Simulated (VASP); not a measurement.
# ZrN (Fm-3m) in VASP: settings compared, part 2 of 2

VASP 6.6.1. Earlier steps stand in the parts before.

## 3. Relaxation of cell and atoms, b88 exchange, pbe correlation

This run uses another cell than the first one, of 12.17 Å³/atom.

Input file INCAR:

```
SYSTEM = ZrN
ALGO = Normal
EDIFF = 1E-7
EDIFFG = -0.01
ENCUT = 600
GGA = LIBXC
GGA_COMPAT = .FALSE.
IBRION = 2
ISIF = 3
ISMEAR = -1
LASPH = .TRUE.
LCHARG = .FALSE.
LIBXC1 = GGA_X_B88
LIBXC2 = GGA_C_PBE
LREAL = .FALSE.
LWAVE = .FALSE.
NELM = 120
NELMIN = 4
NSW = 60
PREC = Accurate
SIGMA = 0.05
```

Input file KPOINTS:

```
k-points
0
G
  10 10 10
  0 0 0
```

Input file POSCAR:

```
ZrN
1.0
    0.0000000000      2.3000000000      2.3000000000
    2.3000000000      0.0000000000      2.3000000000
    2.3000000000      2.3000000000      0.0000000000
Zr N
1 1
Direct
    0.5000000000      0.5000000000      0.5000000000
    0.0000000000      0.0000000000      0.0000000000
```

Potentials or basis: VASP PAW PBE potentials, release 64 (Zr_sv, N).

Command:

```console
$ cat potpaw_PBE.64/Zr_sv/POTCAR potpaw_PBE.64/N/POTCAR > POTCAR
$ mpirun -np 1 vasp_std > vasp.out
```

OUTCAR:

```text
SYSTEM = ZrN
   EDIFF = 1E-7
   EDIFFG = -0.01
   ENCUT = 600
   GGA = LIBXC
   IBRION = 2
   ISIF = 3
   ISMEAR = -1
   LASPH = .TRUE.
   LREAL = .FALSE.
   NELM = 120
   NELMIN = 4
   NSW = 60
   PREC = Accurate

 ion  position               nearest neighbor table
   1  0.500  0.500  0.500-   2 2.30   2 2.30   2 2.30   2 2.30   2 2.30   2 2.30
   2  0.000  0.000  0.000-   1 2.30   1 2.30   1 2.30   1 2.30   1 2.30   1 2.30

  LATTYP: Found a face centered cubic cell.
 ALAT       =     4.6000000000

  Lattice vectors:

 A1 = (   0.0000000000,   2.3000000000,   2.3000000000)
 A2 = (   2.3000000000,   0.0000000000,   2.3000000000)
 A3 = (   2.3000000000,   2.3000000000,   0.0000000000)

Analysis of symmetry for initial positions (statically):
=====================================================================
 Subroutine PRICEL returns:
 Original cell was already a primitive cell.

 Routine SETGRP: Setting up the symmetry group for a
 face centered cubic supercell.

 Subroutine GETGRP returns: Found 48 space group operations
 (whereof 48 operations were pure point group operations)
 out of a pool of 48 trial point group operations.

The static configuration has the point symmetry O_h .

Analysis of symmetry for dynamics (positions and initial velocities):
=====================================================================
 Subroutine PRICEL returns:
 Original cell was already a primitive cell.

 Routine SETGRP: Setting up the symmetry group for a
 face centered cubic supercell.

 Subroutine GETGRP returns: Found 48 space group operations
 (whereof 48 operations were pure point group operations)
 out of a pool of 48 trial point group operations.

The dynamic configuration has the point symmetry O_h .

 Subroutine INISYM returns: Found 48 space group operations
 (whereof 48 operations are pure point group operations),
 and found     1 'primitive' translations

----------------------------------------------------------------------------------------

                                     Primitive cell

  volume of cell :      24.3340

  direct lattice vectors                    reciprocal lattice vectors
     0.000000000  2.300000000  2.300000000    -0.217391304  0.217391304  0.217391304
     2.300000000  0.000000000  2.300000000     0.217391304 -0.217391304  0.217391304
     2.300000000  2.300000000  0.000000000     0.217391304  0.217391304 -0.217391304

  length of vectors
     3.252691193  3.252691193  3.252691193     0.376532784  0.376532784  0.376532784

  position of ions in fractional coordinates (direct lattice)
     0.500000000  0.500000000  0.500000000
     0.000000000  0.000000000  0.000000000

  ion indices of the primitive-cell ions
   primitive index   ion index
                 1           1
                 2           2

----------------------------------------------------------------------------------------

 KPOINTS: k-points

Automatic generation of k-mesh.
[... 49 lines left out ...]
   number of dos      NEDOS =    301   number of ions     NIONS =      2
   total plane-waves  NPLWV =  21952
   dimension x,y,z NGX =    28 NGY =   28 NGZ =   28
   dimension x,y,z NGXF=    56 NGYF=   56 NGZF=   56
   ions per type =               1   1
   NGX,Y,Z   is equivalent  to a cutoff of  14.31, 14.31, 14.31 a.u.
   NGXF,Y,Z  is equivalent  to a cutoff of  28.62, 28.62, 28.62 a.u.
 SYSTEM =  ZrN
   PREC   = accura    normal or accurate (medium, high low for compatibility)
   ISTART =      0    job   : 0-new  1-cont  2-samecut
   ICHARG =      2    charge: 1-file 2-atom 10-const
   ISPIN  =      1    spin polarized calculation?
   LNONCOLLINEAR =      F non collinear calculations
   LSORBIT =      F    spin-orbit coupling
   LASPH  =      T    aspherical Exc in radial PAW
   ENCUT  =  600.0 eV  44.10 Ry    6.64 a.u.   6.50  6.50  6.50*2*pi/ulx,y,z
   NELM   =    120;   NELMIN=  4; NELMDL= -5     # of ELM steps
   EDIFF  = 0.1E-06   stopping-criterion for ELM
   LREAL  =      F    real-space projection
   EDIFFG = -.1E-01   stopping-criterion for IOM
   NSW    =     60    number of steps for IOM
   IBRION =      2    ionic relax: 0-MD 1-quasi-New 2-CG
   NFREE  =      1    steps in history (QN), initial steepest desc. (CG)
   ISIF   =      3    stress and relaxation
   ISYM   =      2    0-nonsym 1-usesym 2-fastsym
   POTIM  = 0.5000    time-step for ionic-motion
   TEBEG  =    0.0;   TEEND  =   0.0 temperature during run
   PSTRESS=    0.0 pullay stress
   NELECT =      17.0000    total number of electrons
   NUPDOWN=      -1.0000    fix difference up-down
   EMIN   =  10.00;   EMAX   =-10.00  energy-range for DOS
   EFERMI =   0.00;   METHOD = LEGACY
   ISMEAR =    -1;   SIGMA  =   0.05  broadening in eV -4-tet -1-fermi 0-gaus
   EFERMI_NEDOS =   21; number of points for ismear=-14 and -15
   IALGO  =     38    algorithm
   IMIX   =      4    mixing-type and parameters
     AMIX     =   0.40;   BMIX     =  1.00
     AMIX_MAG =   1.60;   BMIX_MAG =  1.00
  volume/ion in A,a.u.               =      12.17        82.11
  Fermi-wavevector in a.u.,A,eV,Ry     =   1.452624  2.745062 28.709889  2.110117
  Thomas-Fermi vector in A             =   2.569985
   LORBIT       =      0    0 simple, 1 ext, 2 COOP (PROOUT), +10 PAW based schemes
   GGA     = LIBXC    functional components
   LHFCALC =     F    Hartree Fock is set to
   AEXX    =    0.0000 exact exchange contribution
   IVDW    =     0    specifies the selected vdW correction
   LEPSILON=     F    determine dielectric tensor
   LRPA    =     F    only Hartree local field effects (RPA)
 conjugate gradient relaxation of ions
 non-spin polarized calculation
  energy-cutoff  :      600.00
  volume of cell :       24.33
 maximum number of plane-waves:       869
 NGX is ok and might be reduce to    28
   NGX = 13   NGY = 13   NGZ = 13

--------------------------------------- Ionic step        1  -------------------------------------------

 number of electron      17.0000000 magnetization

 Free energy of the ion-electron system (eV)
  ---------------------------------------------------
  ext. energy  EPLUGINS =         0.00000000
  ---------------------------------------------------
  free energy    TOTEN  =       -20.16752532 eV

  energy without entropy =      -20.16120073  energy(sigma->0) =      -20.16436302

------------------------ aborting loop because EDIFF is reached ----------------------------------------

  FORCE on cell =-STRESS in cart. coord.  units (eV):
  Direction    XX          YY          ZZ          XY          YZ          ZX
  --------------------------------------------------------------------------------------
  -------------------------------------------------------------------------------------
  Total       -0.1535635     -0.1535635     -0.1535635     -0.0000000     -0.0000000      0.0000000
  in kB      -10.1107878    -10.1107878    -10.1107878     -0.0000000     -0.0000000      0.0000000
  external PRESSURE =     -10.1107878 kB  Pullay stress =       0.0000000 kB
[... 59 lines left out ...]
--------------------------------------- Ionic step        3  -------------------------------------------

 number of electron      17.0000000 magnetization

 Free energy of the ion-electron system (eV)
  ---------------------------------------------------
  ext. energy  EPLUGINS =         0.00000000
  ---------------------------------------------------
  free energy    TOTEN  =       -20.16784233 eV

  energy without entropy =      -20.16154262  energy(sigma->0) =      -20.16469248

 E-fermi :  11.8903     XC(G=0): -12.4967

 val. band max:       11.8833369610   @ k =  -0.1000   0.1000   0.0000
 cond. band min:      11.9018177564   @ k =  -0.4000   0.3000   0.0000
 fundamental gap:      0.0184807954
 Fermi energy:        11.8902572863

 k-point     1 :       0.0000    0.0000    0.0000
  band No.  band energies     occupation
      1     -37.7726      2.00000
      2     -15.3971      2.00000
      3     -15.3971      2.00000
      4     -15.3971      2.00000
      5      -4.4053      2.00000
      6       9.1924      2.00000
      7       9.1924      2.00000
      8       9.1924      2.00000
      9      11.4559      1.99966
     10      11.4559      1.99966
     11      11.4559      1.99966
     12      13.4185      0.00000
[... 331 lines left out ...]
 k-point    24 :       0.4000    0.3000    0.0000
  band No.  band energies     occupation
      1     -37.6270      2.00000
      2     -16.1740      2.00000
      3     -15.6962      2.00000
      4     -15.6620      2.00000
      5      -3.4918      2.00000
      6       6.1819      2.00000
      7       7.7876      2.00000
      8       8.2211      2.00000
      9       9.6541      2.00000
     10      15.2228      0.00000
     11      15.7230      0.00000
     12      15.7913      0.00000

 [... further k-points ...]
[... 5 lines left out ...]
  --------------------------------------------------------------------------------------
  -------------------------------------------------------------------------------------
  Total        0.0017566      0.0017566      0.0017566      0.0000000     -0.0000000      0.0000000
  in kB        0.1161313      0.1161313      0.1161313      0.0000000     -0.0000000      0.0000000
  external PRESSURE =       0.1161313 kB  Pullay stress =       0.0000000 kB
[... 17 lines left out ...]
  FREE ENERGIE OF THE ION-ELECTRON SYSTEM (eV)
  ---------------------------------------------------
  free  energy   TOTEN  =       -20.1678423298 eV

  energy  without entropy=      -20.1615426245  energy(sigma->0) =      -20.16469248

 reached required accuracy - stopping structural energy minimisation
```

OSZICAR:

```text
N       E                     dE             d eps       ncg     rms          rms(c)
DAV:   1     0.126743601706E+03    0.12674E+03   -0.10050E+04  1128   0.157E+03
DAV:   2    -0.149367053116E+02   -0.14168E+03   -0.13537E+03  1296   0.386E+02
[... 25 lines left out ...]
DAV:   1    -0.201729025788E+02   -0.60030E-02   -0.17873E-01  1148   0.503E+00    0.916E-01
DAV:   2    -0.201685547914E+02    0.43478E-02   -0.10633E-02  1148   0.128E+00    0.279E-01
DAV:   3    -0.201676806794E+02    0.87411E-03   -0.57830E-03  1640   0.701E-01    0.130E-01
DAV:   4    -0.201677554502E+02   -0.74771E-04   -0.98338E-05  1328   0.127E-01    0.710E-02
DAV:   5    -0.201678245214E+02   -0.69071E-04   -0.63902E-05  1768   0.474E-02    0.303E-02
DAV:   6    -0.201678423691E+02   -0.17848E-04   -0.35344E-05  1756   0.400E-02    0.501E-03
DAV:   7    -0.201678423298E+02    0.39287E-07   -0.69523E-07  1248   0.843E-03
   3 F= -.20167842E+02 E0= -.20164692E+02  d E =-.317014E-03
```

Run time: 87 s. Hardware: 1 thread of Intel Xeon 8259CL, shared host; peak memory 0.18 GiB.

Results:

- Free energy: -20.1678 eV
- Relaxed volume: 12.12 Å³/atom
- Relaxed cell: a = 3.248 Å, b = 3.248 Å, c = 3.248 Å, α = 60.00°, β = 60.00°, γ = 60.00°
- Space group after relaxing (to 0.1 Å): Fm-3m (No. 225)
- Energy gained by relaxing: 0.2 meV/atom
- Ionic steps: 3
- Pressure after relaxing: 0.0 GPa
- Band gap on the k mesh: zero (an odd number of electrons rules out a gap without spin polarisation)

The path:
| step | energy change (eV) | largest force (eV/Å) | pressure (GPa) | volume (Å³) |
| --- | --- | --- | --- | --- |
| 1 | 0.0000 | 0.0000 | -1.01 | 24.33 |
| 2 | 0.0006 | 0.0000 | 1.79 | 24.06 |
| 3 | -0.0003 | 0.0000 | 0.01 | 24.23 |

Final structure:
```xyz
2
Lattice="0.0000 2.2969 2.2969 2.2969 0.0000 2.2969 2.2969 2.2969 0.0000" Properties=species:S:1:pos:R:3 pbc="T T T"
Zr    2.2969    2.2969    2.2969
N     0.0000    0.0000    0.0000
```

Levels at points of the mesh, in eV from the Fermi level:
```tsv
k point	band 5	band 6	band 7	band 8	band 9	band 10	band 11	band 12
(0.00, 0.00, 0.00)	-16.30	-2.70	-2.70	-2.70	-0.43	-0.43	-0.43	1.53
(0.50, 0.00, 0.00)	-14.13	-7.66	-5.70	-5.70	2.95	3.01	3.01	4.73
(0.50, 0.50, 0.00)	-15.76	-4.60	-3.48	-3.20	-3.20	3.30	4.44	4.44
```

Caveat: the PAW data sets were made with another functional, which shifts forces and pressure a little.
